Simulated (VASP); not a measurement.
Set up this calculation in VASP 6.6.1, as the native input.

```
Task                   : single point
Functional             : PBE
Potentials or basis    : VASP PAW PBE potentials, release 64 (Mo_sv, S)
Cutoff                 : 520 eV
k mesh                 : 12 × 12 × 2
Occupations            : gaussian, width 0.02 eV
Spin                   : no spin polarisation
Dipole correction      : no
Further INCAR settings : ALGO = Normal; EDIFF = 1e-06; NBANDS = 35
```

The structure of MoS2 lies in POSCAR:

```
MoS2
1.0
    3.1830421392      0.0000000000      0.0000000000
   -1.5915210696      2.7565953538      0.0000000000
    0.0000000000      0.0000000000     13.8747058058
Mo S
2 4
Direct
    0.3333333333      0.6666666667      0.2500000000
    0.6666666667      0.3333333333      0.7500000000
    0.3333333333      0.6666666667      0.6373606956
    0.6666666667      0.3333333333      0.1373606956
    0.3333333333      0.6666666667      0.8626393044
    0.6666666667      0.3333333333      0.3626393044
```

One way to write it, as run:

INCAR

```
SYSTEM = MoS2
PREC = Accurate
ENCUT = 520
EDIFF = 1E-6
ISMEAR = 0
SIGMA = 0.02
LREAL = .FALSE.
LASPH = .TRUE.
NELM = 100
ALGO = Normal
ISIF = 2
LWAVE = .FALSE.
LCHARG = .FALSE.
GGA = PE
NBANDS = 35
```

KPOINTS

```
Automatic mesh
0
G
  12 12 2
  0 0 0
```

Potentials or basis: VASP PAW PBE potentials, release 64 (Mo_sv, S).

Launch:

```sh
$ cat potpaw_PBE.64/Mo_sv/POTCAR potpaw_PBE.64/S/POTCAR > POTCAR
$ mpirun -np 1 vasp_std > vasp.out
```

Results of the run:

```
Pressure               : 0.1 GPa
Largest force          : 0.012 eV/Å
Band gap on the k mesh : 1.35 eV (least direct gap 1.66 eV)
```

Caveat: this functional lacks dispersion, which binds layers or chains, so the pressure and a relaxed spacing across them are unreliable.

Wall time 60 s on 1 thread of Intel(R) Xeon(R) 6975P-C (Granite Rapids) (shared host), peak memory 0.3 GiB.
